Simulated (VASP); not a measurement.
Set up this calculation in VASP 6.6.1, as the native input.

| Item | Value |
| --- | --- |
| Task | electric field gradients |
| Functional | PBE |
| Potentials or basis | VASP PAW PBE potentials, release 64 (Fe, Ni) |
| Cutoff | 520 eV |
| k mesh | 12 × 12 × 12 |
| Occupations | gaussian, width 0.05 eV |
| Spin | collinear spin, ferromagnetic start |
| Starting moments | [3.2, 0.75, 0.75, 0.75] μB |
| Dipole correction | no |
| Further INCAR settings | ALGO = Normal; EDIFF = 1e-08; NBANDS = 31 |

The structure of FeNi3 lies in POSCAR:

```
FeNi3
1.0
    3.5450000000      0.0000000000      0.0000000000
    0.0000000000      3.5450000000      0.0000000000
    0.0000000000      0.0000000000      3.5450000000
Fe Ni
1 3
Direct
    0.0000000000      0.0000000000      0.0000000000
    0.0000000000      0.5000000000      0.5000000000
    0.5000000000      0.0000000000      0.5000000000
    0.5000000000      0.5000000000      0.0000000000
```

The input as run:

INCAR

```
SYSTEM = FeNi3
ALGO = Normal
EDIFF = 1E-8
ENCUT = 520
GGA = PE
ISIF = 2
ISMEAR = 0
ISPIN = 2
LASPH = .True.
LCHARG = .False.
LEFG = .True.
LMAXMIX = 4
LORBIT = 11
LREAL = .False.
LWAVE = .False.
MAGMOM = 3.2 0.75 0.75 0.75
NBANDS = 31
NELM = 150
PREC = Accurate
SIGMA = 0.05
```

KPOINTS

```
k-points
0
Gamma
  12 12 12
  0 0 0
```

Potentials or basis: VASP PAW PBE potentials, release 64 (Fe, Ni).

Launch:

```sh
$ cat potpaw_PBE.64/Fe/POTCAR potpaw_PBE.64/Ni/POTCAR > POTCAR
$ mpirun -np 1 vasp_std > vasp.out
```

Results of the run:

The pressure is -0.3 GPa and the net moment is 4.79 μB per cell. The site moments are Fe +2.91; Ni +0.64 μB and the largest electric field gradient by atom is Fe +0.0; Ni +1.7 V/Å². The valence electrons inside the program's atomic spheres are Fe 7.09; Ni 9.34.

Caveat: without QUAD_EFG the Cq values of the log hold for a quadrupole moment of 1 mb, not for the nuclei.

It took 5.8 min on 1 thread of Intel Xeon 8481C, on a shared host, peak memory 0.3 GiB.
